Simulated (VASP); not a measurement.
A run of VASP 6.6.1 is set up as follows.

File INCAR:

```
SYSTEM = YAlC4N4
ALGO = Normal
EDIFF = 1E-6
ENCUT = 1330
GGA = PE
GGA_COMPAT = .FALSE.
ISIF = 2
ISMEAR = 0
LASPH = .TRUE.
LCHARG = .FALSE.
LREAL = .FALSE.
LWAVE = .FALSE.
NBANDS = 36
NELM = 120
PREC = Accurate
SIGMA = 0.1
```

File KPOINTS:

```
k-points
0
G
  4 4 4
  0 0 0
```

POSCAR

```
YAlC4N4
1.0
    6.2314446361      0.0000000000      0.0000000000
    0.0000000000      6.2314446361      0.0000000000
    0.0000000000      0.0000000000      6.2314446361
Y Al C N
1 1 4 4
Direct
    0.5000000000      0.5000000000      0.5000000000
    0.0000000000      0.0000000000      0.0000000000
    0.1814141411      0.1814141411      0.1814141411
    0.1814141411      0.8185858589      0.8185858589
    0.8185858589      0.1814141411      0.8185858589
    0.8185858589      0.8185858589      0.1814141411
    0.2911421260      0.2911421260      0.2911421260
    0.2911421260      0.7088578740      0.7088578740
    0.7088578740      0.2911421260      0.7088578740
    0.7088578740      0.7088578740      0.2911421260
```

Potentials or basis: VASP PAW PBE potentials, release 64 (Y_sv, Al, C_h, N_h).

The run is started by

```console
$ cat potpaw_PBE.64/Y_sv/POTCAR potpaw_PBE.64/Al/POTCAR potpaw_PBE.64/C_h/POTCAR potpaw_PBE.64/N_h/POTCAR > POTCAR
$ mpirun -np 1 vasp_std > vasp.out
```

Task: What does it give for the largest force?

Result: 0.008 eV/Å.

Task: Estimate the pressure.

Result: 0.2 GPa.

Task: Predict the band gap on the k mesh.

Result: Zero (bands 25 and 26 overlap by 0.15 eV).

Forces on the atoms (eV/Å):
```
Y    0.000  0.000  0.000
Al   0.000  0.000  0.000
C   -0.005 -0.005 -0.005
C   -0.005  0.005  0.005
C    0.005 -0.005  0.005
C    0.005  0.005 -0.005
N   -0.001 -0.001 -0.001
N   -0.001  0.001  0.001
N    0.001 -0.001  0.001
N    0.001  0.001 -0.001
```

The PBE single point behind this (10 atoms in its input) needed 13 min of wall time on one MPI rank of Intel Xeon Platinum 8259CL (Skylake/Cascade Lake). The host was shared with other jobs, which can slow a run.
